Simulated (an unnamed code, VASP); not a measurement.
## Two plane-wave programs on Li2WN2

```
CELL_PARAMETERS angstrom
-1.83873 1.83873 4.30065
1.83873 -1.83873 4.30065
1.83873 1.83873 -4.30065
ATOMIC_POSITIONS crystal
Li 0.37260 0.37260 0.00000
Li 0.62740 0.62740 0.00000
W 0.00000 0.00000 0.00000
N 0.75000 0.25000 0.50000
N 0.25000 0.75000 0.50000
```

Change from the starting cell: species swapped into the ErSi2Os2 type (I4/mmm, No. 139).

Alike in both runs: task single point; functional PBE; k mesh 6 × 6 × 6; occupations gaussian, width 0.1 eV; no spin polarisation.

|  | VASP | unnamed code |
| --- | --- | --- |
| version | VASP 6.6.1 | unnamed code |
| potentials or method | VASP PAW PBE potentials, release 64 (Li_sv, W_sv, N) | scalar-relativistic, plane waves, PAW |
| plane-wave cutoff (eV) | 520 | 420 |
| valence electrons in the cell | 30 | 30 |

```csv
,VASP,unnamed code,unnamed code less VASP
gap on the k mesh at the Fermi level (eV),none,none,-
rms of the force components (eV/Å),0.608,0.606,-0.0012
```

Atom by atom the forces differ by 0.001 eV/Å (rms over components). A gap of «none» marks a metal or a gap that the smearing closes.

The k mesh is coarse, so the values compare programs but aren't converged. Spin-orbit coupling is off throughout. Noted on VASP's run: the cutoff is under 1.25 times that of the potentials, so the pressure is a little rough.

Cost of the runs:

|  | VASP | unnamed code |
| --- | --- | --- |
| wall time | not given | 1.9 s |
| run on | 1 core | 1 thread |
| processor | Intel Xeon 6975P-C (Granite Rapids) | Arm Neoverse V2 |
| launch command | `mpirun -np 1 vasp_std > vasp.out` | `dft run input.yaml --threads 1 --pin off --max-ram 2048MiB --backend cpu --events-out ev --progress --plain --runs-dir out` |

Each run was timed once on a host shared with other jobs, which can slow it. A run may also have computed things that aren't shown. The unnamed code was a development build.
